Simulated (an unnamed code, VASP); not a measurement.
## ZrSn3O8: VASP beside the unnamed code

The input POSCAR:

```
ZrSn3O8
1.0
    3.5160838474      0.0000000000      0.0000000000
    0.0000000000      7.2359368520      0.0000000000
    0.0000000000      0.0000000000      5.3949399212
Sn O Zr
3 8 1
Direct
    0.5000000000      0.2511811113      0.4940193453
    0.0000000000      0.0000000000      0.0109443839
    0.5000000000      0.7488188887      0.4940193453
    0.5000000000      0.0000000000      0.3270231909
    0.0000000000      0.2475027778      0.1806169951
    0.0000000000      0.2570819304      0.6793907272
    0.5000000000      0.0000000000      0.8261087954
    0.5000000000      0.5000000000      0.3144269019
    0.0000000000      0.7524972222      0.1806169951
    0.0000000000      0.7429180696      0.6793907272
    0.5000000000      0.5000000000      0.8166900993
    0.0000000000      0.5000000000     -0.0032475065
```

Contents of INCAR.step1:

```
  ALGO = Normal
  EDIFF = 1E-5
  ENCUT = 520
  GGA = PE
  ISIF = 2
  ISMEAR = 0
  KPAR = 4
  LASPH = T
  LCHARG = F
  LREAL = F
  LWAVE = T
  NBANDS = 63
  NELM = 60
  PREC = Accurate
  SIGMA = 0.01
```

File INCAR.step2:

```
  ALGO = Normal
  EDIFF = 1E-6
  ENCUT = 520
  GGA = PE
  HFSCREEN = 0.2079
  ISIF = 2
  ISMEAR = 0
  ISTART = 1
  KPAR = 4
  LASPH = T
  LCHARG = F
  LHFCALC = T
  LREAL = F
  LWAVE = F
  NBANDS = 63
  NELM = 60
  PREC = Accurate
  PRECFOCK = Fast
  SIGMA = 0.01
```

The input KPOINTS:

```
k-points
0
Gamma
  4 2 4
```

Input for the unnamed code:

```yaml
crystal:
  lattice:
    - [3.5160838474, 0.0, 0.0]
    - [0.0, 7.235936852, 0.0]
    - [0.0, 0.0, 5.3949399212]
  atoms:
    - { symbol: Sn, position: [0.5, 0.2511811113, 0.4940193453] }
    - { symbol: Sn, position: [0.0, 0.0, 0.0109443839] }
    - { symbol: O, position: [0.5, 0.0, 0.3270231909] }
    - { symbol: O, position: [0.0, 0.2475027778, 0.1806169951] }
    - { symbol: O, position: [0.0, 0.2570819304, 0.6793907272] }
    - { symbol: O, position: [0.5, 0.0, 0.8261087954] }
    - { symbol: Sn, position: [0.5, 0.7488188887, 0.4940193453] }
    - { symbol: Zr, position: [0.0, 0.5, -0.0032475065] }
    - { symbol: O, position: [0.5, 0.5, 0.3144269019] }
    - { symbol: O, position: [0.0, 0.7524972222, 0.1806169951] }
    - { symbol: O, position: [0.0, 0.7429180696, 0.6793907272] }
    - { symbol: O, position: [0.5, 0.5, 0.8166900993] }
kpoints:
  mp_grid: { grid: [4, 2, 4] }
  band_path:
    path:
      - [0.0, 0.0, 0.0]
      - [0.5, 0.0, 0.0]
      - [0.5, 0.5, 0.0]
      - [0.0, 0.5, 0.0]
      - [0.0, 0.0, 0.5]
      - [0.5, 0.0, 0.5]
      - [0.5, 0.5, 0.5]
      - [0.0, 0.5, 0.5]
    npoints: 1
hamiltonian:
  xc: hse06
scf:
  occupations: { method: fixed }
  n_extra_bands: 7
output:
  forces: true
  stress: true
  eigenvalues: true
```

Alike in both runs: task single point; functional HSE06; k mesh 4 × 2 × 4; no spin polarisation.

```csv
,VASP,unnamed code
version,VASP 6.6.1,unnamed code
potentials or method,"VASP PAW PBE potentials, release 64 (Sn_d, O, Zr_sv)","plane waves, PAW"
plane-wave cutoff (eV),520,420
occupations,"gaussian, width 0.01 eV",fixed
valence electrons in the cell,102,102
```

|  | VASP | unnamed code | unnamed code less VASP |
| --- | --- | --- | --- |
| gap on the k mesh at the Fermi level (eV) | 3.27 | 3.28 | +0.010 |
| pressure (GPa) | -1.6 | -2.2 | -0.60 |
| rms of the force components (eV/Å) | 0.043 | 0.062 | +0.0191 |

The unnamed code's warnings: stress exchange threshold loose, stress scf threshold loose.

The k mesh is coarse, so the values compare programs but aren't converged.

Cost of the runs:

|  | VASP | unnamed code |
| --- | --- | --- |
| wall time | not given | 68 s |
| run on | 4 cores (one MPI rank each) | 2 threads |
| processor | Intel Xeon Platinum 8488C (Sapphire Rapids) | AMD EPYC 7R13 (Zen 3) |
| GPUs | none | 1 NVIDIA H100 GPU |
| launch command | `mpirun -np 4 vasp_std > vasp.out` | not recorded |

Each run was timed once on a host shared with other jobs, which can slow it. A time includes anything else that the run computed. The unnamed code was a development build. These times show the scale of the cost.
